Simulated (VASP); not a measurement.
# Ca2MgN (Cm) in VASP: single point with BLYP

Aim: the single point of Ca2MgN with BLYP.

Everything below comes from runs of VASP 6.6.1. Logs are shortened: lines on timing, memory, paths and dates and some standing lists are left out, and cuts for length are marked.

### Step 1. The cell of the first run

The structure is monoclinic, space group Cm (No. 8). The conventional cell has a = 6.211 Å, b = 3.597 Å, c = 8.231 Å, α = 90.00°, β = 90.08°, γ = 90.00°. Ca (site symmetry m) has 3 N at 2.29 Å and 3 Mg at 3.07 Å within 3.1 Å. Ca (site symmetry m) has 3 Mg at 3.07 Å and 1 N at 3.57 Å and 6 Ca at 3.59 to 3.60 Å within 4.0 Å. Within 3.2 Å of Mg (site symmetry m) lie 3 N at 2.44 to 2.45 Å and 6 Ca at 3.07 Å. Within 3.0 Å of N (site symmetry m) lie 3 Ca at 2.29 Å and 3 Mg at 2.44 to 2.45 Å.

### Step 2. Single point, BLYP

Contents of INCAR:

```
SYSTEM = Ca2MgN
AGGAC = 1.0 ; AGGAX = 1.0
ALDAC = 0.0 ; ALDAX = 1.0
ALGO = Normal ; EDIFF = 1E-6
ENCUT = 600 ; GGA = B5
GGA_COMPAT = .False. ; ISIF = 2
ISMEAR = 0 ; LASPH = .True.
LCHARG = .False. ; LREAL = .False.
LWAVE = .False. ; NBANDS = 22
NELM = 120 ; PREC = Accurate
SIGMA = 0.1
```

Contents of KPOINTS:

```
k-points
0
Gamma
  6 6 2
  0 0 0
```

Contents of POSCAR:

```
Ca2MgN
1.0
    3.1055337007     -1.7987363718      0.0000000000
    3.1055337007      1.7987363718      0.0000000000
   -0.0119057446      0.0000000000      8.2309665291
Ca Mg N
2 1 1
Direct
    0.6662775000      0.6662775000      0.2755630000
    0.3337225000      0.3337225000      0.7244370000
    0.0000000000      0.0000000000      0.0000000000
    0.3322140000      0.3322140000      0.1583530000
```

Potentials or basis: VASP PAW PBE potentials, release 64 (Ca_sv, Mg, N).

Launch:

```bash
cat potpaw_PBE.64/Ca_sv/POTCAR potpaw_PBE.64/Mg/POTCAR potpaw_PBE.64/N/POTCAR > POTCAR
mpirun -np 1 vasp_std > vasp.out
```

OUTCAR:

```text
SYSTEM = Ca2MgN
   EDIFF = 1E-6
   ENCUT = 600
   GGA = B5
   ISIF = 2
   ISMEAR = 0
   LASPH = .True.
   LREAL = .False.
   NELM = 120
   PREC = Accurate

 ion  position               nearest neighbor table
   1  0.666  0.666  0.276-   4 2.29   4 2.29   4 2.29   3 3.07   3 3.07   3 3.07
   2  0.334  0.334  0.724-   3 3.07   3 3.07   3 3.07
   3  0.000  0.000  0.000-   4 2.44   4 2.45   4 2.45   2 3.07   1 3.07   2 3.07   1 3.07   2 3.07
                             1 3.07
   4  0.332  0.332  0.158-   1 2.29   1 2.29   1 2.29   3 2.44   3 2.45   3 2.45

  LATTYP: Found a base centered monoclinic cell.
 ALAT       =     6.2110674014
 B/A-ratio  =     0.5792036233
 C/A-ratio  =     1.3252110479
 COS(beta)  =    -0.0014464561

  Lattice vectors:

 A1 = (   3.1055337007,  -1.7987363718,   0.0000000000)
 A2 = (   3.1055337007,   1.7987363718,   0.0000000000)
 A3 = (  -0.0119057446,   0.0000000000,   8.2309665291)

Analysis of symmetry for initial positions (statically):
=====================================================================
 Subroutine PRICEL returns:
 Original cell was already a primitive cell.

 Routine SETGRP: Setting up the symmetry group for a
 base centered monoclinic supercell.

 Subroutine GETGRP returns: Found  2 space group operations
 (whereof  2 operations were pure point group operations)
 out of a pool of  4 trial point group operations.

The static configuration has the point symmetry C_1h.

Analysis of symmetry for dynamics (positions and initial velocities):
=====================================================================
 Subroutine PRICEL returns:
 Original cell was already a primitive cell.

 Routine SETGRP: Setting up the symmetry group for a
 base centered monoclinic supercell.

 Subroutine GETGRP returns: Found  2 space group operations
 (whereof  2 operations were pure point group operations)
 out of a pool of  4 trial point group operations.

The dynamic configuration has the point symmetry C_1h.

 Subroutine INISYM returns: Found  2 space group operations
 (whereof  2 operations are pure point group operations),
 and found     1 'primitive' translations

----------------------------------------------------------------------------------------

                                     Primitive cell

  volume of cell :      91.9570

  direct lattice vectors                    reciprocal lattice vectors
     3.105533701 -1.798736372  0.000000000     0.161002922 -0.277972919  0.000232884
     3.105533701  1.798736372  0.000000000     0.161002922  0.277972919  0.000232884
    -0.011905745  0.000000000  8.230966529     0.000000000  0.000000000  0.121492415

  length of vectors
     3.588842725  3.588842725  8.230975140     0.321233465  0.321233465  0.121492415

  position of ions in fractional coordinates (direct lattice)
     0.666277500  0.666277500  0.275563000
     0.333722500  0.333722500  0.724437000
     0.000000000  0.000000000  0.000000000
     0.332214000  0.332214000  0.158353000

  ion indices of the primitive-cell ions
   primitive index   ion index
                 1           1
                 2           2
                 3           3
                 4           4

----------------------------------------------------------------------------------------

 KPOINTS: k-points

Automatic generation of k-mesh.
 Grid dimensions read from file:
 generate k-points for:    6    6    2

 Generating k-lattice:

  Cartesian coordinates                     Fractional coordinates (reciprocal lattice)
     0.026833820 -0.046328820  0.000038814     0.166666667  0.000000000  0.000000000
     0.026833820  0.046328820  0.000038814     0.000000000  0.166666667  0.000000000
     0.000000000  0.000000000  0.060746207     0.000000000  0.000000000  0.500000000

  Length of vectors
     0.053538911  0.053538911  0.060746207

  Shift w.r.t. Gamma in fractional coordinates (k-lattice)
     0.000000000  0.000000000  0.000000000

 Subroutine IBZKPT returns following result:
 ===========================================

 Found     26 irreducible k-points:

 Following reciprocal coordinates:
            Coordinates               Weight
  0.000000  0.000000  0.000000      1.000000
  0.166667  0.000000  0.000000      4.000000
  0.333333  0.000000  0.000000      4.000000
  0.500000  0.000000  0.000000      2.000000
  0.166667  0.166667  0.000000      2.000000
  0.333333  0.166667  0.000000      4.000000
[... 16 lines left out ...]
  0.333333  0.333333  0.500000      2.000000
  0.500000  0.333333  0.500000      4.000000
 [... further k-points ...]
   k-points           NKPTS =     26   k-points in BZ     NKDIM =     26   number of bands    NBANDS=     22
   number of dos      NEDOS =    301   number of ions     NIONS =      4
   total plane-waves  NPLWV =  63000
   dimension x,y,z NGX =    30 NGY =   30 NGZ =   70
   dimension x,y,z NGXF=    60 NGYF=   60 NGZF=  140
   ions per type =               2   1   1
   NGX,Y,Z   is equivalent  to a cutoff of  13.90, 13.90, 14.14 a.u.
   NGXF,Y,Z  is equivalent  to a cutoff of  27.79, 27.79, 28.28 a.u.
 SYSTEM =  Ca2MgN
   PREC   = accura    normal or accurate (medium, high low for compatibility)
   ISTART =      0    job   : 0-new  1-cont  2-samecut
   ICHARG =      2    charge: 1-file 2-atom 10-const
   ISPIN  =      1    spin polarized calculation?
   LNONCOLLINEAR =      F non collinear calculations
   LSORBIT =      F    spin-orbit coupling
   LASPH  =      T    aspherical Exc in radial PAW
   ENCUT  =  600.0 eV  44.10 Ry    6.64 a.u.   7.17  7.17 16.44*2*pi/ulx,y,z
   NELM   =    120;   NELMIN=  2; NELMDL= -5     # of ELM steps
   EDIFF  = 0.1E-05   stopping-criterion for ELM
   LREAL  =      F    real-space projection
   EDIFFG = 0.1E-04   stopping-criterion for IOM
   NSW    =      0    number of steps for IOM
   IBRION =     -1    ionic relax: 0-MD 1-quasi-New 2-CG
   NFREE  =      0    steps in history (QN), initial steepest desc. (CG)
   ISIF   =      2    stress and relaxation
   ISYM   =      2    0-nonsym 1-usesym 2-fastsym
   POTIM  = 0.5000    time-step for ionic-motion
   TEBEG  =    0.0;   TEEND  =   0.0 temperature during run
   PSTRESS=    0.0 pullay stress
   NELECT =      27.0000    total number of electrons
   NUPDOWN=      -1.0000    fix difference up-down
   EMIN   =  10.00;   EMAX   =-10.00  energy-range for DOS
   EFERMI =   0.00;   METHOD = LEGACY
   ISMEAR =     0;   SIGMA  =   0.10  broadening in eV -4-tet -1-fermi 0-gaus
   EFERMI_NEDOS =   21; number of points for ismear=-14 and -15
   IALGO  =     38    algorithm
   IMIX   =      4    mixing-type and parameters
     AMIX     =   0.40;   BMIX     =  1.00
     AMIX_MAG =   1.60;   BMIX_MAG =  1.00
  volume/ion in A,a.u.               =      22.99       155.14
  Fermi-wavevector in a.u.,A,eV,Ry     =   1.088098  2.056206 16.108707  1.183957
  Thomas-Fermi vector in A             =   2.224272
   LORBIT       =      0    0 simple, 1 ext, 2 COOP (PROOUT), +10 PAW based schemes
   GGA     = B5    functional components
   LHFCALC =     F    Hartree Fock is set to
   AEXX    =    0.0000 exact exchange contribution
   IVDW    =     0    specifies the selected vdW correction
   LEPSILON=     F    determine dielectric tensor
   LRPA    =     F    only Hartree local field effects (RPA)
 non-spin polarized calculation
 Gauss-broadening in eV      SIGMA  =   0.10
  energy-cutoff  :      600.00
  volume of cell :       91.96
 maximum number of plane-waves:      3105
 NGX is ok and might be reduce to    30
   NGX = 15   NGY = 15   NGZ = 33

 number of electron      27.0000002 magnetization

 Free energy of the ion-electron system (eV)
  ---------------------------------------------------
  ext. energy  EPLUGINS =         0.00000000
  ---------------------------------------------------
  free energy    TOTEN  =       -12.72170487 eV

  energy without entropy =      -12.70337259  energy(sigma->0) =      -12.71253873

 E-fermi :   3.2180     XC(G=0):  -8.2576

 val. band max:        3.1940923918   @ k =   0.1667   0.1667   0.0000
 cond. band min:       3.2286374249   @ k =   0.5000   0.0000   0.5000
 fundamental gap:      0.0345450331
 Fermi energy:         3.2180469933

 k-point     1 :       0.0000    0.0000    0.0000
  band No.  band energies     occupation
      1     -38.1841      2.00000
      2     -36.3817      2.00000
      3     -19.3710      2.00000
      4     -19.1912      2.00000
      5     -19.1905      2.00000
      6     -17.7514      2.00000
[... 14 lines left out ...]
     21       8.0839      0.00000
     22       8.1100      0.00000

 k-point     2 :       0.1667    0.0000    0.0000
  band No.  band energies     occupation
      1     -38.1769      2.00000
      2     -36.3725      2.00000
      3     -19.3608      2.00000
      4     -19.2564      2.00000
      5     -19.2061      2.00000
      6     -17.7358      2.00000
[... 14 lines left out ...]
     21       7.6400      0.00000
     22       8.1219      0.00000

 k-point     3 :       0.3333    0.0000    0.0000
  band No.  band energies     occupation
      1     -38.1624      2.00000
      2     -36.3540      2.00000
      3     -19.3852      2.00000
      4     -19.3401      2.00000
      5     -19.2359      2.00000
      6     -17.7520      2.00000
[... 14 lines left out ...]
     21       7.4040      0.00000
     22       8.4802      0.00000
[... 476 lines left out ...]
 k-point    23 :       0.3333    0.3333    0.5000
  band No.  band energies     occupation
      1     -38.1620      2.00000
      2     -36.3537      2.00000
      3     -19.3873      2.00000
      4     -19.3397      2.00000
      5     -19.2364      2.00000
      6     -17.7526      2.00000
[... 14 lines left out ...]
     21       7.4738      0.00000
     22       8.4077      0.00000

 k-point    24 :       0.5000    0.3333    0.5000
  band No.  band energies     occupation
      1     -38.1548      2.00000
      2     -36.3444      2.00000
      3     -19.4178      2.00000
      4     -19.3295      2.00000
      5     -19.2849      2.00000
      6     -17.7858      2.00000
[... 14 lines left out ...]
     21       7.8869      0.00000
     22       8.2860      0.00000

 [... further k-points ...]

------------------------ aborting loop because EDIFF is reached ----------------------------------------

  FORCE on cell =-STRESS in cart. coord.  units (eV):
  Direction    XX          YY          ZZ          XY          YZ          ZX
  --------------------------------------------------------------------------------------
  -------------------------------------------------------------------------------------
  Total        2.1692041      2.1598846      2.8726991      0.0000000      0.0000000     -0.0067766
  in kB       37.7943077     37.6319337     50.0513875      0.0000000      0.0000000     -0.1180696
  external PRESSURE =      41.8258763 kB  Pullay stress =       0.0000000 kB

 VOLUME and BASIS-vectors are now :
 -----------------------------------------------------------------------------
  energy-cutoff  :      600.00
  volume of cell :       91.96
      direct lattice vectors                 reciprocal lattice vectors
     3.105533701 -1.798736372  0.000000000     0.161002922 -0.277972919  0.000232884
     3.105533701  1.798736372  0.000000000     0.161002922  0.277972919  0.000232884
    -0.011905745  0.000000000  8.230966529     0.000000000  0.000000000  0.121492415

 POSITION                                       TOTAL-FORCE (eV/Angst)
 -----------------------------------------------------------------------------------
      4.13501      0.00000      2.26815        -0.004349      0.000000      0.785026
      2.06415      0.00000      5.96282        -0.001614      0.000000     -0.999863
      0.00000      0.00000      0.00000         0.003572      0.000000      1.866845
      2.06152      0.00000      1.30340         0.002391      0.000000     -1.652008
 -----------------------------------------------------------------------------------
    total drift:                               -0.000088      0.000000     -0.000056

  FREE ENERGIE OF THE ION-ELECTRON SYSTEM (eV)
  ---------------------------------------------------
  free  energy   TOTEN  =       -12.7217048668 eV

  energy  without entropy=      -12.7033725910  energy(sigma->0) =      -12.71253873
```

Wall time 92 s (1 thread of Intel Xeon Platinum 8259CL at 2.50GHz (Skylake/Cascade Lake), shared host); peak memory 0.27 GiB.

Results:

| Item | Value |
| --- | --- |
| Free energy | -12.7217 eV |
| Pressure | 4.2 GPa |
| Largest force | 1.867 eV/Å |
| Band gap on the k mesh | zero (an odd number of electrons rules out a gap without spin polarisation) |

Forces in eV/Å, atoms in the order of the input:
```
Ca  -0.004  0.000  0.785
Ca  -0.002  0.000 -1.000
Mg   0.004  0.000  1.867
N    0.002  0.000 -1.652
```

Stress tensor (GPa, compression positive):
```
 3.78  0.00 -0.01
 0.00  3.76  0.00
-0.01  0.00  5.01
```

Levels at points of the mesh, in eV from the Fermi level:
```csv
k point,band 10,band 11,band 12,band 13,band 14,band 15,band 16,band 17,band 18,band 19
"(0.00, 0.00, 0.00)",-4.31,-2.89,-1.50,-1.50,-0.12,0.76,2.63,2.66,3.62,3.81
"(0.50, 0.00, 0.00)",-3.40,-2.09,-1.44,-0.67,-0.14,0.58,1.68,2.82,3.18,3.46
"(0.50, 0.50, 0.00)",-3.39,-2.08,-1.45,-0.67,-0.13,0.59,1.69,2.82,3.16,3.48
"(0.00, 0.00, 0.50)",-4.46,-2.25,-1.50,-1.50,-1.28,1.59,2.62,2.65,3.85,3.86
"(0.50, 0.00, 0.50)",-3.41,-2.16,-1.44,-0.56,0.01,0.55,1.70,2.58,3.17,3.52
"(0.50, 0.50, 0.50)",-3.41,-2.16,-1.45,-0.56,0.02,0.56,1.71,2.59,3.15,3.53
```

Caveat: the k points lie up to 0.38 Å⁻¹ apart, too coarse for converged energies and pressures of a metal; the PAW data sets were made with another functional, which shifts forces and pressure a little.

The gap in the log of VASP goes by the Fermi energy; the results here count the filled bands.